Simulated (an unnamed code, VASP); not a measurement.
Two plane-wave programs on SnSe

```
Sn Se
1.0
     4.13431    0.00000    0.00000
     0.00000    4.13431    0.00000
     0.00000    0.00000    6.22710
Sn Se
2 2
Direct
  0.50000 0.00000 0.31004
  0.00000 0.50000 0.68996
  0.50000 0.00000 0.74994
  0.00000 0.50000 0.25006
```

Alike in both runs: task single point; functional PBE; dispersion D3(BJ); k mesh 8 × 8 × 6; occupations gaussian, width 0.03 eV; no spin polarisation.

|  | VASP | unnamed code |
| --- | --- | --- |
| version | VASP 6.6.1 | unnamed code |
| potentials or method | VASP PAW PBE potentials, release 64 (Sn_d, Se) | scalar-relativistic, plane waves, PAW |
| plane-wave cutoff (eV) | 520 | 420 |
| valence electrons in the cell | 40 | 60 |

The unnamed code gave:

| Quantity | Value |
| --- | --- |
| gap on the k mesh at the Fermi level (eV) | 0.31 |
| least direct gap on the mesh (eV) | 0.31 |
| pressure (GPa) | 3.0 |
| traceless stress, the component that is largest in VASP (GPa) | -2.28 |
| rms of the force components (eV/Å) | 0.327 |

Question: Estimate VASP's values.

Answer: gap on the k mesh at the Fermi level (eV): 0.30; least direct gap on the mesh (eV): 0.30; pressure (GPa): 3.0; traceless stress, the component that is largest in VASP (GPa): -2.25; rms of the force components (eV/Å): 0.333.

Atom by atom the forces differ by 0.008 eV/Å (rms over components). VASP's potentials hold 40 valence electrons a cell and the unnamed code's 60, so a difference there can come from the potentials and not from the codes.

How long it took:

|  | VASP | unnamed code |
| --- | --- | --- |
| wall time | not given | 19 s |
| run on | 1 core | 1 thread |
| processor | Intel Xeon Platinum 8259CL (Skylake/Cascade Lake) | Arm Neoverse V1 |
| launch command | `mpirun -np 1 vasp_std > vasp.out` | `dft run input.yaml --threads 1 --pin off --max-ram 2048MiB --backend cpu --events-out ev --progress --plain --runs-dir out` |

Each time is that of a single run on a host shared with other jobs, which can slow it. A time includes anything else that the run computed. The unnamed code was a development build.
